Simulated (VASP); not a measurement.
Here is a VASP 6.6.1 calculation.

The input INCAR:

```
PREC = Accurate
ENCUT = 600
EDIFF = 1E-6
ISMEAR = -1
SIGMA = 0.05
LREAL = False
LASPH = True
NELM = 60
ALGO = Normal
ISIF = 3
LWAVE = False
LCHARG = False
GGA = PS
IBRION = 2
NSW = 60
EDIFFG = -0.01
```

KPOINTS

```
Automatic mesh
0
Gamma
  7 7 7
```

The input POSCAR:

```
ZnCu2SnSe4
1.0
   -2.8441000000      2.8441000000      5.6689000000
    2.8441000000     -2.8441000000      5.6689000000
    2.8441000000      2.8441000000     -5.6689000000
Sn Se Zn Cu
1 4 1 2
Direct
    0.5000000000      0.5000000000      0.0000000000
    0.8873000000      0.3699000000      0.0000000000
    0.1127000000      0.1127000000      0.4826000000
    0.3699000000      0.8873000000      0.0000000000
    0.6301000000      0.6301000000      0.5174000000
    0.0000000000      0.0000000000      0.0000000000
    0.2500000000      0.7500000000      0.5000000000
    0.7500000000      0.2500000000      0.5000000000
```

Potentials or basis: VASP PAW PBE potentials, release 64 (Sn_d, Se, Zn, Cu).

Run with:

```bash
$ cat potpaw_PBE.64/Sn_d/POTCAR potpaw_PBE.64/Se/POTCAR potpaw_PBE.64/Zn/POTCAR potpaw_PBE.64/Cu/POTCAR > POTCAR
$ mpirun -np 1 vasp_std > vasp.out
```

(1) What does it give for the band gap on the k mesh?

(2) Predict the relaxed cell.

(3) What does it give for the space group after relaxing (to 0.1 Å)?

Answers

(1) zero (filled and empty bands touch).

(2) a = 6.934 Å, b = 6.934 Å, c = 6.934 Å, α = 131.77°, β = 131.77°, γ = 70.59°.

(3) I-42m (No. 121).

Caveat: semilocal functionals underestimate gaps, and a narrow one can read as zero; spin-orbit coupling is left out, which moves the levels of the heavy elements.

Run time: the PBEsol cell relaxation behind this (8 atoms in its input) took 98 min on one MPI rank of Intel Xeon 8259CL. The host was shared with other jobs, which can slow a run.
